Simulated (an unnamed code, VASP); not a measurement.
Si3N4 in VASP and in the unnamed code

```
Si N
1.0
     7.77122    0.00000    0.00000
    -3.88561    6.73007    0.00000
     0.00000    0.00000    5.63354
Si N
12 16
Direct
  0.51173 0.08251 0.19286
  0.91749 0.42923 0.19286
  0.57077 0.48827 0.19286
  0.08251 0.51173 0.69286
  0.42923 0.91749 0.69286
  0.48827 0.57077 0.69286
  0.16752 0.25344 0.98548
  0.74656 0.91408 0.98548
  0.08592 0.83248 0.98548
  0.25344 0.16752 0.48548
  0.91408 0.74656 0.48548
  0.83248 0.08592 0.48548
  0.00000 0.00000 0.98627
  0.00000 0.00000 0.48627
  0.33333 0.66667 0.63636
  0.66667 0.33333 0.13636
  0.34424 0.95472 0.96560
  0.04528 0.38952 0.96560
  0.61048 0.65576 0.96560
  0.95472 0.34424 0.46560
  0.38952 0.04528 0.46560
  0.65576 0.61048 0.46560
  0.31907 0.31511 0.23178
  0.68489 0.00396 0.23178
  0.99604 0.68093 0.23178
  0.31511 0.31907 0.73178
  0.00396 0.68489 0.73178
  0.68093 0.99604 0.73178
```

Alike in both runs: functional PBEsol; k mesh 6 × 6 × 4; occupations gaussian, width 0.02 eV; no spin polarisation.

The unnamed code relaxed the structure, and its values are those at the end. VASP's run is a single point on that final structure, the one shown.

|  | VASP | unnamed code |
| --- | --- | --- |
| version | VASP 6.6.1 | unnamed code |
| potentials or method | VASP PAW PBE potentials, release 64 (Si, N) | scalar-relativistic, plane waves, PAW |
| plane-wave cutoff (eV) | 600 | 420 |
| valence electrons in the cell | 128 | 128 |

|  | VASP | unnamed code | unnamed code less VASP |
| --- | --- | --- | --- |
| gap on the k mesh at the Fermi level (eV) | 4.54 | 4.55 | +0.008 |
| least direct gap on the mesh (eV) | 4.61 | 4.61 | +0.008 |
| pressure (GPa) | 0.1 | 0.0 | -0.11 |
| rms of the force components (eV/Å) | 0.004 | 0.001 | -0.0028 |

VASP's potentials were made for PBE, not for PBEsol.

Cost of the runs:

|  | VASP | unnamed code |
| --- | --- | --- |
| wall time | not given | 46 s |
| run on | 1 core | 8 threads |
| processor | Intel Xeon 8481C | Intel Xeon Platinum 8488C (Sapphire Rapids) |
| launch command | `mpirun -np 1 vasp_std > vasp.out` | `dft run input.yaml --threads 8 --pin off --max-ram 22528MiB --backend cpu --events-out ev --progress --plain --runs-dir out` |

Each run was timed once on a shared host, so it is rough. The unnamed code's time covers its whole relaxation, of 4 steps. The unnamed code was a development build. These times show the scale of the cost.
